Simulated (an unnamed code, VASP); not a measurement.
# Two plane-wave programs on Lu

```
CELL_PARAMETERS angstrom
4.70229 0.00000 0.00000
0.00000 4.70229 0.00000
0.00000 0.00000 4.70229
ATOMIC_POSITIONS crystal
Lu 0.50000 0.00000 0.00000
Lu 0.00000 0.50000 0.00000
Lu 0.00000 0.00000 0.50000
```

Alike in both runs: functional PBE; k mesh 10 × 10 × 10; occupations gaussian, width 0.1 eV; no spin polarisation.

The unnamed code relaxed the structure, and its values are those at the end. VASP's run is a single point on that final structure, the one shown.

|  | VASP | unnamed code |
| --- | --- | --- |
| version | VASP 6.6.1 | unnamed code |
| potentials or method | VASP PAW PBE potentials, release 64 (Lu) | scalar-relativistic, plane waves, PAW |
| plane-wave cutoff (eV) | 510 | 420 |
| valence electrons in the cell | 75 | 75 |

The unnamed code gave:

* gap on the k mesh at the Fermi level (eV): none
* pressure (GPa): 0.0

Problem. Estimate VASP's values.

Solution. gap on the k mesh at the Fermi level (eV): none; pressure (GPa): 0.1.

A gap of «none» marks a metal or a gap that the smearing closes. With one functional, cell and mesh, what is left measures potentials, basis and numerics.

Spin-orbit coupling is off throughout.

Run times:

- unnamed code: 61 s of wall time on 1 thread of an Intel Xeon at 2.7 GHz, started by `dft run input.yaml --threads 1 --pin off --max-ram 2560MiB --backend cpu --events-out ev --progress --plain --runs-dir out`.

Each run was timed once on a shared host, so it is rough. The unnamed code's time covers its whole relaxation, of 3 steps. The unnamed code was a development build.
